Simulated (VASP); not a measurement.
# CO2 (Pa-3) in VASP: a series of runs, part 2 of 2

VASP 6.6.1. Earlier steps stand in the parts before.

## 3. Single point, PBE+D3(BJ)

This run uses another cell than the first one, of 15.50 Å³/atom.

Input file INCAR:

```
SYSTEM = CO2
PREC = Accurate
ENCUT = 520
EDIFF = 1E-6
ISMEAR = 0
SIGMA = 0.02
LREAL = .FALSE.
LASPH = .TRUE.
NELM = 100
ALGO = Normal
ISIF = 2
LWAVE = .FALSE.
LCHARG = .FALSE.
GGA = PE
IVDW = 12
NBANDS = 44
```

Input file KPOINTS:

```
Automatic mesh
0
G
  4 4 4
  0 0 0
```

Input file POSCAR:

```
CO2
1.0
    5.7083414369      0.0000000000      0.0000000000
    0.0000000000      5.7083414369      0.0000000000
    0.0000000000      0.0000000000      5.7083414369
C O
4 8
Direct
    0.0000000000      0.0000000000      0.0000000000
    0.5000000000      0.0000000000      0.5000000000
    0.5000000000      0.5000000000      0.0000000000
    0.0000000000      0.5000000000      0.5000000000
    0.1181540830      0.1181540830      0.1181540830
    0.3818459170      0.8818459170      0.6181540830
    0.6181540830      0.3818459170      0.8818459170
    0.8818459170      0.6181540830      0.3818459170
    0.8818459170      0.8818459170      0.8818459170
    0.6181540830      0.1181540830      0.3818459170
    0.3818459170      0.6181540830      0.1181540830
    0.1181540830      0.3818459170      0.6181540830
```

Potentials or basis: VASP PAW PBE potentials, release 64 (C, O).

Run with:

```console
cat potpaw_PBE.64/C/POTCAR potpaw_PBE.64/O/POTCAR > POTCAR
mpirun -np 1 vasp_std > vasp.out
```

OUTCAR:

```text
SYSTEM = CO2
   PREC = Accurate
   ENCUT = 520
   EDIFF = 1E-6
   ISMEAR = 0
   LREAL = .FALSE.
   LASPH = .TRUE.
   NELM = 100
   ISIF = 2
   GGA = PE
   IVDW = 12
 IVDW          = 12

 ion  position               nearest neighbor table
   1  0.000  0.000  0.000-   5 1.17   9 1.17
   2  0.500  0.000  0.500-   6 1.17  10 1.17
   3  0.500  0.500  0.000-   7 1.17  11 1.17
   4  0.000  0.500  0.500-   8 1.17  12 1.17
   5  0.118  0.118  0.118-   1 1.17
   6  0.382  0.882  0.618-   2 1.17
   7  0.618  0.382  0.882-   3 1.17
   8  0.882  0.618  0.382-   4 1.17
   9  0.882  0.882  0.882-   1 1.17
  10  0.618  0.118  0.382-   2 1.17
  11  0.382  0.618  0.118-   3 1.17
  12  0.118  0.382  0.618-   4 1.17

  LATTYP: Found a simple cubic cell.
 ALAT       =     5.7083414369

  Lattice vectors:

 A1 = (   5.7083414369,   0.0000000000,   0.0000000000)
 A2 = (   0.0000000000,   5.7083414369,   0.0000000000)
 A3 = (   0.0000000000,   0.0000000000,   5.7083414369)

Analysis of symmetry for initial positions (statically):
=====================================================================
 Subroutine PRICEL returns:
 Original cell was already a primitive cell.

 Routine SETGRP: Setting up the symmetry group for a
 simple cubic supercell.

 Subroutine GETGRP returns: Found 24 space group operations
 (whereof  6 operations were pure point group operations)
 out of a pool of 48 trial point group operations.

The static configuration has the point symmetry S_6 .
 The point group associated with its full space group is T_h .

Analysis of symmetry for dynamics (positions and initial velocities):
=====================================================================
 Subroutine PRICEL returns:
 Original cell was already a primitive cell.

 Routine SETGRP: Setting up the symmetry group for a
 simple cubic supercell.

 Subroutine GETGRP returns: Found 24 space group operations
 (whereof  6 operations were pure point group operations)
 out of a pool of 48 trial point group operations.

The dynamic configuration has the point symmetry S_6 .
 The point group associated with its full space group is T_h .

 Subroutine INISYM returns: Found 24 space group operations
 (whereof  6 operations are pure point group operations),
 and found     1 'primitive' translations

----------------------------------------------------------------------------------------

                                     Primitive cell

  volume of cell :     186.0072

  direct lattice vectors                    reciprocal lattice vectors
     5.708341437  0.000000000  0.000000000     0.175182233  0.000000000  0.000000000
     0.000000000  5.708341437  0.000000000     0.000000000  0.175182233  0.000000000
     0.000000000  0.000000000  5.708341437     0.000000000  0.000000000  0.175182233

  length of vectors
[... 63 lines left out ...]
  0.500000  0.250000  0.000000      6.000000
 -0.250000  0.500000  0.000000      6.000000
  0.500000  0.500000  0.000000      3.000000
  0.250000  0.250000  0.250000      8.000000
  0.500000  0.250000  0.250000     12.000000
  0.500000  0.500000  0.250000      6.000000
  0.500000  0.500000  0.500000      1.000000
   k-points           NKPTS =     11   k-points in BZ     NKDIM =     11   number of bands    NBANDS=     44
   number of dos      NEDOS =    301   number of ions     NIONS =     12
   total plane-waves  NPLWV =  74088
   dimension x,y,z NGX =    42 NGY =   42 NGZ =   42
   dimension x,y,z NGXF=    84 NGYF=   84 NGZF=   84
   ions per type =               4   8
   NGX,Y,Z   is equivalent  to a cutoff of  12.23, 12.23, 12.23 a.u.
   NGXF,Y,Z  is equivalent  to a cutoff of  24.46, 24.46, 24.46 a.u.
 SYSTEM =  CO2
   PREC   = accura    normal or accurate (medium, high low for compatibility)
   ISTART =      0    job   : 0-new  1-cont  2-samecut
   ICHARG =      2    charge: 1-file 2-atom 10-const
   ISPIN  =      1    spin polarized calculation?
   LNONCOLLINEAR =      F non collinear calculations
   LSORBIT =      F    spin-orbit coupling
   LASPH  =      T    aspherical Exc in radial PAW
   ENCUT  =  520.0 eV  38.22 Ry    6.18 a.u.  10.61 10.61 10.61*2*pi/ulx,y,z
   NELM   =    100;   NELMIN=  2; NELMDL= -5     # of ELM steps
   EDIFF  = 0.1E-05   stopping-criterion for ELM
   LREAL  =      F    real-space projection
   EDIFFG = 0.1E-04   stopping-criterion for IOM
   NSW    =      0    number of steps for IOM
   IBRION =     -1    ionic relax: 0-MD 1-quasi-New 2-CG
   NFREE  =      0    steps in history (QN), initial steepest desc. (CG)
   ISIF   =      2    stress and relaxation
   ISYM   =      2    0-nonsym 1-usesym 2-fastsym
   POTIM  = 0.5000    time-step for ionic-motion
   TEBEG  =    0.0;   TEEND  =   0.0 temperature during run
   PSTRESS=    0.0 pullay stress
   NELECT =      64.0000    total number of electrons
   NUPDOWN=      -1.0000    fix difference up-down
   EMIN   =  10.00;   EMAX   =-10.00  energy-range for DOS
   EFERMI =   0.00;   METHOD = LEGACY
   ISMEAR =     0;   SIGMA  =   0.02  broadening in eV -4-tet -1-fermi 0-gaus
   EFERMI_NEDOS =   21; number of points for ismear=-14 and -15
   IALGO  =     38    algorithm
   IMIX   =      4    mixing-type and parameters
     AMIX     =   0.40;   BMIX     =  1.00
     AMIX_MAG =   1.60;   BMIX_MAG =  1.00
  volume/ion in A,a.u.               =      15.50       104.60
  Fermi-wavevector in a.u.,A,eV,Ry     =   1.147162  2.167822 17.905014  1.315981
  Thomas-Fermi vector in A             =   2.283843
   LORBIT       =      0    0 simple, 1 ext, 2 COOP (PROOUT), +10 PAW based schemes
   GGA     = PE    functional components
   LHFCALC =     F    Hartree Fock is set to
   AEXX    =    0.0000 exact exchange contribution
   IVDW    =    12    specifies the selected vdW correction
   LEPSILON=     F    determine dielectric tensor
   LRPA    =     F    only Hartree local field effects (RPA)
 non-spin polarized calculation
 Gauss-broadening in eV      SIGMA  =   0.02
  energy-cutoff  :      520.00
  volume of cell :      186.01
 maximum number of plane-waves:      5056
   NGX = 21   NGY = 21   NGZ = 21

 number of electron      63.9999957 magnetization

 Free energy of the ion-electron system (eV)
  ---------------------------------------------------
  ext. energy  EPLUGINS =         0.00000000
  ---------------------------------------------------
  free energy    TOTEN  =       -92.18400969 eV

  energy without entropy =      -92.18400969  energy(sigma->0) =      -92.18400969

 E-fermi :  -3.8338     XC(G=0):  -7.6309

 val. band max:       -3.9353307676   @ k =   0.0000   0.0000   0.0000
 cond. band min:       2.7989547587   @ k =   0.0000   0.0000   0.0000
 fundamental gap:      6.7342855263
 Fermi energy:        -3.8338132379

 k-point     1 :       0.0000    0.0000    0.0000
  band No.  band energies     occupation
      1     -24.4724      2.00000
      2     -24.3004      2.00000
      3     -24.3004      2.00000
      4     -24.3004      2.00000
      5     -23.3581      2.00000
      6     -23.3581      2.00000
[... 506 lines left out ...]
     43       5.6220      0.00000
     44       5.6220      0.00000

------------------------ aborting loop because EDIFF is reached ----------------------------------------

 Edisp (eV)   -0.79043

 E8    (eV) :    -0.2010

  FORCE on cell =-STRESS in cart. coord.  units (eV):
  Direction    XX          YY          ZZ          XY          YZ          ZX
  --------------------------------------------------------------------------------------
  -------------------------------------------------------------------------------------
  Total       1.93727     1.93727     1.93727    -0.00000     0.00000    -0.00000
  in kB      16.68670    16.68670    16.68670    -0.00000     0.00000    -0.00000
  external pressure =       16.69 kB  Pullay stress =        0.00 kB

 VOLUME and BASIS-vectors are now :
 -----------------------------------------------------------------------------
  energy-cutoff  :      520.00
  volume of cell :      186.01
      direct lattice vectors                 reciprocal lattice vectors
     5.708341437  0.000000000  0.000000000     0.175182233  0.000000000  0.000000000
     0.000000000  5.708341437  0.000000000     0.000000000  0.175182233  0.000000000
     0.000000000  0.000000000  5.708341437     0.000000000  0.000000000  0.175182233

 POSITION                                       TOTAL-FORCE (eV/Angst)
 -----------------------------------------------------------------------------------
      0.00000      0.00000      0.00000         0.000000      0.000000      0.000000
      2.85417      0.00000      2.85417         0.000000      0.000000      0.000000
      2.85417      2.85417      0.00000         0.000000      0.000000      0.000000
      0.00000      2.85417      2.85417         0.000000      0.000000      0.000000
      0.67446      0.67446      0.67446         0.407552      0.407552      0.407552
      2.17971      5.03388      3.52863        -0.407552     -0.407552      0.407552
      3.52863      2.17971      5.03388         0.407552     -0.407552     -0.407552
      5.03388      3.52863      2.17971        -0.407552      0.407552     -0.407552
      5.03388      5.03388      5.03388        -0.407552     -0.407552     -0.407552
      3.52863      0.67446      2.17971         0.407552      0.407552     -0.407552
      2.17971      3.52863      0.67446        -0.407552      0.407552      0.407552
      0.67446      2.17971      3.52863         0.407552     -0.407552      0.407552
 -----------------------------------------------------------------------------------
    total drift:                                0.000000     -0.000000      0.000000

  FREE ENERGIE OF THE ION-ELECTRON SYSTEM (eV)
  ---------------------------------------------------
  free  energy   TOTEN  =       -92.9744372263 eV

  energy  without entropy=      -92.9744372263  energy(sigma->0) =      -92.97443723
```

It took 63 s on 1 thread of Intel Xeon (Emerald Rapids), shared host; peak memory 0.28 GiB.

What came out:

- Free energy: -92.9744 eV
- Pressure: 1.7 GPa
- Largest force: 0.706 eV/Å
- Band gap on the k mesh: 6.73 eV
- Dispersion energy per atom: -0.066 eV

Forces in eV/Å, atoms in the order of the input:
```
C    0.000  0.000  0.000
C    0.000  0.000  0.000
C    0.000  0.000  0.000
C    0.000  0.000  0.000
O    0.408  0.408  0.408
O   -0.408 -0.408  0.408
O    0.408 -0.408 -0.408
O   -0.408  0.408 -0.408
O   -0.408 -0.408 -0.408
O    0.408  0.408 -0.408
O   -0.408  0.408  0.408
O    0.408 -0.408  0.408
```

Levels at points of the mesh, in eV from the valence-band top:
```csv
k point,band 29,band 30,band 31,band 32,band 33,band 34,band 35,band 36
"(0.00, 0.00, 0.00)",-0.17,-0.17,0.00,0.00,6.73,8.07,8.07,8.07
"(0.50, 0.00, 0.00)",-0.26,-0.26,-0.07,-0.07,8.01,8.01,8.14,8.14
"(0.50, 0.50, 0.00)",-0.24,-0.24,-0.24,-0.24,8.00,8.00,8.00,8.00
"(0.50, 0.50, 0.50)",-0.28,-0.28,-0.28,-0.28,8.02,8.02,8.02,8.02
```

A k mesh can miss the band edges. Expect the measured gap to be larger: semilocal functionals such as PBE lack the derivative discontinuity.

## 4. Relaxation of cell and atoms, PBE+D3(BJ)

Input file INCAR:

```
  PREC = Accurate
  ENCUT = 600
  EDIFF = 1E-7
  ISMEAR = 0
  SIGMA = 0.02
  LREAL = F
  LASPH = T
  NELM = 60
  ALGO = Normal
  ISIF = 3
  LWAVE = F
  LCHARG = F
  GGA = PE
  IVDW = 12
  IBRION = 2
  NSW = 100
  EDIFFG = -0.002
```

Input file KPOINTS:

```
regular mesh
0
Gamma
  4 4 4
```

Input file POSCAR:

```
CO2
1.0
    5.6890926878      0.0000000000      0.0000000000
    0.0000000000      5.6890926878      0.0000000000
    0.0000000000      0.0000000000      5.6890926878
C O
4 8
Direct
    0.0000000000      0.0000000000      0.0000000000
    0.5000000000      0.0000000000      0.5000000000
    0.5000000000      0.5000000000      0.0000000000
    0.0000000000      0.5000000000      0.5000000000
    0.1186159658      0.1186159658      0.1186159658
    0.3813840342      0.8813840342      0.6186159658
    0.6186159658      0.3813840342      0.8813840342
    0.8813840342      0.6186159658      0.3813840342
    0.8813840342      0.8813840342      0.8813840342
    0.6186159658      0.1186159658      0.3813840342
    0.3813840342      0.6186159658      0.1186159658
    0.1186159658      0.3813840342      0.6186159658
```

Run with:

```console
cat potpaw_PBE.64/C/POTCAR potpaw_PBE.64/O/POTCAR > POTCAR
mpirun -np 1 vasp_std > vasp.out
```

Wall time 10 min (1 thread of Intel Xeon (Emerald Rapids), shared host); peak memory 0.38 GiB.

The run converged. Its results:

```
Free energy                           : -93.0360 eV
Relaxed volume                        : 14.76 Å³/atom
Relaxed cell                          : a = 5.616 Å, b = 5.616 Å, c = 5.616 Å, α = 90.00°, β = 90.00°, γ = 90.00°
Space group after relaxing (to 0.1 Å) : Pa-3 (No. 205)
Energy gained by relaxing             : 1.7 meV/atom
Ionic steps                           : 11
Pressure after relaxing               : 0.0 GPa
Band gap on the k mesh                : 6.72 eV
Dispersion energy per atom            : -0.070 eV
```

The path:
| step | energy change (eV) | largest force (eV/Å) | pressure (GPa) | volume (Å³) |
| --- | --- | --- | --- | --- |
| 1 | 0.0000 | 0.6060 | 1.33 | 184.13 |
| 2 | 0.3556 | 2.8469 | -8.01 | 187.56 |
| 3 | -0.0129 | 0.0071 | -0.27 | 184.65 |
| 4 | -0.0129 | 0.0206 | -0.23 | 184.64 |
| 5 | -0.0137 | 0.0203 | -0.22 | 184.17 |
| 6 | -0.0159 | 0.0201 | -0.17 | 182.75 |
| 7 | -0.0190 | 0.0224 | -0.06 | 179.95 |
| 8 | -0.0189 | 0.0371 | 0.23 | 174.43 |
| 9 | -0.0200 | 0.0331 | 0.09 | 177.17 |
| 10 | -0.0028 | 0.6573 | -1.82 | 176.81 |
| 11 | -0.0201 | 0.0003 | 0.00 | 177.16 |

Final structure:
```
C O
1.0
     5.61633    0.00000    0.00000
     0.00000    5.61633    0.00000
     0.00000    0.00000    5.61633
C O
4 8
Direct
  0.00000 0.00000 0.00000
  0.50000 0.00000 0.50000
  0.50000 0.50000 0.00000
  0.00000 0.50000 0.50000
  0.12071 0.12071 0.12071
  0.37929 0.87929 0.62071
  0.62071 0.37929 0.87929
  0.87929 0.62071 0.37929
  0.87929 0.87929 0.87929
  0.62071 0.12071 0.37929
  0.37929 0.62071 0.12071
  0.12071 0.37929 0.62071
```

Levels at points of the mesh, in eV from the valence-band top:
```
           k point  band 30  band 31  band 32  band 33  band 34  band 35
(0.00, 0.00, 0.00)    -0.19     0.00     0.00     6.72     7.91     7.91
(0.50, 0.00, 0.00)    -0.30    -0.07    -0.07     7.85     7.85     8.06
(0.50, 0.50, 0.00)    -0.27    -0.27    -0.27     7.84     7.84     7.84
(0.50, 0.50, 0.50)    -0.31    -0.31    -0.31     7.84     7.84     7.84
```

A k mesh can miss the band edges. PBE gaps usually lie below the measured ones, often by a third to a half.

## 5. Overview

| task | cell | cutoff (eV) | smearing | gap on the mesh (eV) | pressure (GPa) | largest force (eV/Å) |
| --- | --- | --- | --- | --- | --- | --- |
| single point | a = 5.689 Å, 12 atoms, atomic positions A | 520 | gaussian 0.1 eV | 6.74 | 1.6 | 0.63 |
| single point | a = 5.708 Å, 12 atoms, atomic positions B | 520 | gaussian 0.02 eV | 6.73 | 1.7 | 0.71 |
| relaxation of cell and atoms | relaxed from a = 5.689 Å, 12 atoms, atomic positions A | 600 | gaussian 0.02 eV | 6.72 | 0.0 | - |

Alike in all rows: level PBE+D3(BJ); potentials or basis VASP PAW PBE potentials, release 64 (C, O); no spin polarisation; k mesh 4 × 4 × 4.

Total energies depend on the potentials used, so only differences within one code and one set of settings carry meaning.
